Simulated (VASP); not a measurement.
A run of VASP 6.6.1 is set up as follows.

The input INCAR:

```
SYSTEM = Sr3Ga
ALGO = Fast
EDIFF = 1E-7
ENCUT = 520
GGA = PE
ISIF = 2
ISMEAR = 0
LASPH = .TRUE.
LCHARG = .FALSE.
LREAL = .FALSE.
LWAVE = .FALSE.
NBANDS = 30
NELM = 100
PREC = Accurate
SIGMA = 0.1
```

The input KPOINTS:

```
k-points
0
G
  12 12 4
  0 0 0
```

The input POSCAR:

```
Sr3Ga
1.0
    3.7974247407      0.0000000000      0.0000000000
   -1.8987123704      3.2886662944      0.0000000000
    0.0000000000      0.0000000000     11.7054973812
Sr Ga
3 1
Direct
    0.6666666700      0.3333333300      0.0000000000
    0.0000000000      0.0000000000      0.7424660000
    0.0000000000      0.0000000000      0.2575340000
    0.6666666700      0.3333333300      0.5000000000
```

Potentials or basis: VASP PAW PBE potentials, release 64 (Sr_sv, Ga_d).

Command:

```console
$ cat potpaw_PBE.64/Sr_sv/POTCAR potpaw_PBE.64/Ga_d/POTCAR > POTCAR
$ mpirun -np 1 vasp_std > vasp.out
```

(1) Estimate the band gap on the k mesh.

(2) Estimate the largest force.

(3) Predict the pressure.

Answers

(1) zero (an odd number of electrons rules out a gap without spin polarisation).

(2) 1.314 eV/Å.

(3) 3.6 GPa.

Caveat: the cell stands under pressure; forces of over 1 eV/Å act on the atoms, so gaps and moduli don't describe the material at rest.

The PBE single point behind this (4 atoms in its input) took 7.2 min on one MPI rank of Intel Xeon 6975P-C (Granite Rapids). The host was shared with other jobs.
